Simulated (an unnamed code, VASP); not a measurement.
## Two plane-wave programs on WS2

Contents of INCAR:

```
PREC = Accurate
ENCUT = 400
EDIFF = 1E-6
ISMEAR = 0
SIGMA = 0.04
LREAL = F
LASPH = T
NELM = 120
ALGO = Normal
ISIF = 2
LWAVE = F
LCHARG = F
LDIPOL = T
IDIPOL = 3
DIPOL = 0.5 0.5 0.620
GGA = PS
IVDW = 12
NBANDS = 20
GGA_COMPAT = F
NELMDL = -8
```

KPOINTS

```
Automatic mesh
0
Gamma
  12 12 1
```

The input POSCAR:

```
WS2
1.0
    3.1168847833      0.0000000000      0.0000000000
   -1.5584423917      2.6993014030      0.0000000000
    0.0000000000      0.0000000000     24.4600000000
S W
2 1
Direct
    0.0000000000      0.0000000000      0.5561782336
    0.0000000000      0.0000000000      0.6847522127
    0.3333333333      0.6666666667      0.6203555989
```

Input for the unnamed code:

```yaml
crystal:
  lattice:
    - [3.1168847833, 0.0, 0.0]
    - [-1.5584423917, 2.699301403, 0.0]
    - [0.0, 0.0, 24.46]
  atoms:
    - { symbol: S, position: [0.0, 0.0, 0.5561782336] }
    - { symbol: W, position: [0.3333333333, 0.6666666667, 0.6203555989] }
    - { symbol: S, position: [0.0, 0.0, 0.6847522127] }
basis:
  ecutwfc: 420
kpoints:
  mp_grid: { grid: [12, 12, 1] }
hamiltonian:
  xc: pbesol
  dispersion: d3bj
  pseudopotentials: { kind: paw, paw: { folder: soft_1 } }
scf:
  occupations: { method: gaussian, width: 0.04 }
  n_extra_bands: 7
  max_iter: 160
output:
  forces: true
  eigenvalues: true
  write_density: true
  write_potential: true
  elf: true
  volumetric_format: npy
efield:
  axis: 3
  dipole_correction: true
```

Alike in both runs: task single point; functional PBEsol; dispersion D3(BJ); k mesh 12 × 12 × 1; occupations gaussian, width 0.04 eV; no spin polarisation.

|  | VASP | unnamed code |
| --- | --- | --- |
| version | VASP 6.6.1 | unnamed code |
| potentials or method | VASP PAW PBE potentials, release 64 (S, W_sv), cutoff 400 eV | scalar-relativistic, plane waves, PAW |
| valence electrons in the cell | 26 | 26 |

|  | VASP | unnamed code | unnamed code less VASP |
| --- | --- | --- | --- |
| gap on the k mesh at the Fermi level (eV) | 1.99 | 1.99 | 0.000 |
| least direct gap on the mesh (eV) | 2.07 | 2.06 | -0.004 |
| rms of the force components (eV/Å) | 0.052 | 0.046 | -0.0063 |

VASP's potentials were made for PBE, not for PBEsol, and the unnamed code warns of the same on its side. The unnamed code's warnings: xc potential rough in thin density.

Neither program's run includes spin-orbit coupling.

Time and hardware:

- unnamed code: 4.1 s of wall time on 2 threads of an Intel Xeon Platinum 8488C (Sapphire Rapids), started by `dft run input.yaml --threads 2 --pin off --max-ram 5120MiB --backend cpu --events-out ev --progress --plain --runs-dir out`.

Each time is that of a single run on a shared host, so it is rough. A run may also have computed things that aren't shown. The unnamed code was a development build. These times show the scale of the cost.
